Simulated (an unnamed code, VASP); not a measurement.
## One calculation of WS2, two programs

```
CELL_PARAMETERS angstrom
3.15500 0.00000 0.00000
-1.57750 2.73231 0.00000
0.00000 0.00000 28.00000
ATOMIC_POSITIONS crystal
W 0.33333 0.66667 0.39018
W 0.66667 0.33333 0.60982
S 0.66667 0.33333 0.44625
S 0.66667 0.33333 0.33411
S 0.00000 0.00000 0.66589
S 0.00000 0.00000 0.55375
```

Alike in both runs: task relaxation of the atoms; functional LDA; k mesh 12 × 12 × 1; no spin polarisation.

|  | VASP | unnamed code |
| --- | --- | --- |
| version | VASP 6.6.1 | unnamed code |
| potentials or method | VASP PAW LDA potentials, release 64 (W_sv, S) | scalar-relativistic, plane waves, PAW |
| plane-wave cutoff (eV) | 520 | 480 |
| occupations | gaussian, width 0.01 eV | fixed |
| valence electrons in the cell | 52 | 52 |

VASP gave:

| Quantity | Value |
| --- | --- |
| gap on the k mesh at the Fermi level, each at its own relaxed structure (eV) | 1.26 |

**Question.** Estimate the unnamed code's values.

**Answer.** gap on the k mesh at the Fermi level, each at its own relaxed structure (eV): 1.22.

LDA's correlation is that of Perdew and Zunger in VASP and of Perdew and Wang (1992) in the unnamed code. The unnamed code's warnings: xc potential rough in thin density.

Spin-orbit coupling is off throughout.

Time and hardware:

- unnamed code: 8.4 s of wall time on 8 threads of an Intel Xeon 6975P-C (Granite Rapids), started by `dft run input.yaml --threads 8 --pin off --max-ram 24576MiB --backend cpu --events-out ev --progress --plain --runs-dir out`.

Each run was timed once on a shared host, so it is rough. The unnamed code's time covers its whole relaxation, of 7 steps. The unnamed code was a development build.
